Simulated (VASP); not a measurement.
A run of VASP 6.6.1 is set up as follows.

INCAR

```
  ALGO = Normal
  EDIFF = 1E-6
  ENCUT = 520
  GGA = PE
  ISIF = 2
  ISMEAR = -1
  LASPH = True
  LCHARG = False
  LREAL = False
  LWAVE = False
  NBANDS = 15
  NELM = 80
  PREC = Accurate
  SIGMA = 0.05
```

Contents of KPOINTS:

```
k-points
0
Gamma
  12 12 6
```

POSCAR

```
Fe
1.0
    0.0000000000      1.8195000000      1.8195000000
    1.8195000000      0.0000000000      1.8195000000
    3.6390000000      3.6390000000      0.0000000000
Fe
2
Direct
    0.0000000000      0.0000000000      0.0000000000
    0.0000000000      0.0000000000      0.5000000000
```

Potentials or basis: VASP PAW PBE potentials, release 64 (Fe).

Run with:

```console
$ cat potpaw_PBE.64/Fe/POTCAR > POTCAR
$ mpirun -np 1 vasp_std > vasp.out
```

Q: Predict the band gap on the k mesh.

A: Zero (band 8 reaches 5.88 eV, above the bottom of band 9 at 4.56 eV).

Q: What does it give for the pressure?

A: -31.7 GPa.

Caveat: the run has no spin polarisation. Spin polarisation is off, so any magnetic state and its effect on volume and gap are missing.

Run time: the PBE single point behind this (2 atoms in its input) needed 15 s (wall time) on one MPI rank of Intel Xeon 6975P-C (Granite Rapids). The host was shared, so the time is rough.
